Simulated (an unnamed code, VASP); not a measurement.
# One calculation of TaN, two programs

```
Ta N
1.0
     5.28669    0.00000    0.00000
    -2.64335    4.57841    0.00000
     0.00000    0.00000    2.96503
Ta N
3 3
Cartesian
  0.0000 0.0000 0.0000
  0.0000 3.0523 1.4825
  2.6433 1.5261 1.4825
  2.6433 0.0000 0.0000
  1.3217 2.2892 0.0000
  -1.3217 2.2892 0.0000
```

Change from the starting cell: volume scaled by 1.06, crystal datasets.

Alike in both runs: task electric field gradients; functional PBE; k mesh 5 × 5 × 8; occupations fermi-dirac, width 0.03 eV; no spin polarisation.

|  | VASP | unnamed code |
| --- | --- | --- |
| version | VASP 6.6.1 | unnamed code |
| potentials or method | VASP PAW PBE potentials, release 64 (Ta_pv, N), cutoff 520 eV | all-electron PAW with datasets made for the crystal, scalar-relativistic |

```tsv
	VASP	unnamed code	unnamed code less VASP
pressure (GPa)	-6.8	-7.2	-0.43
traceless stress, the component that is largest in VASP (GPa)	-3.41	-3.55	-0.136
size of Vzz on the site where it differs most (V/Å²)	335.9	456.5	+120.60
```

The unnamed code ran all-electron here, and VASP with PAW potentials.

Neither program's run includes spin-orbit coupling.

Time and hardware:

- unnamed code: 25 s of wall time on 2 threads of an Arm Neoverse V2, started by `dft run input.yaml --threads 2 --pin off --max-ram 6144MiB --backend cpu --events-out ev --progress --plain --runs-dir out`.

Each run was timed once on a host shared with other jobs, which can slow it. A run may also have computed things that aren't shown. The unnamed code was a development build. These times show the scale of the cost.
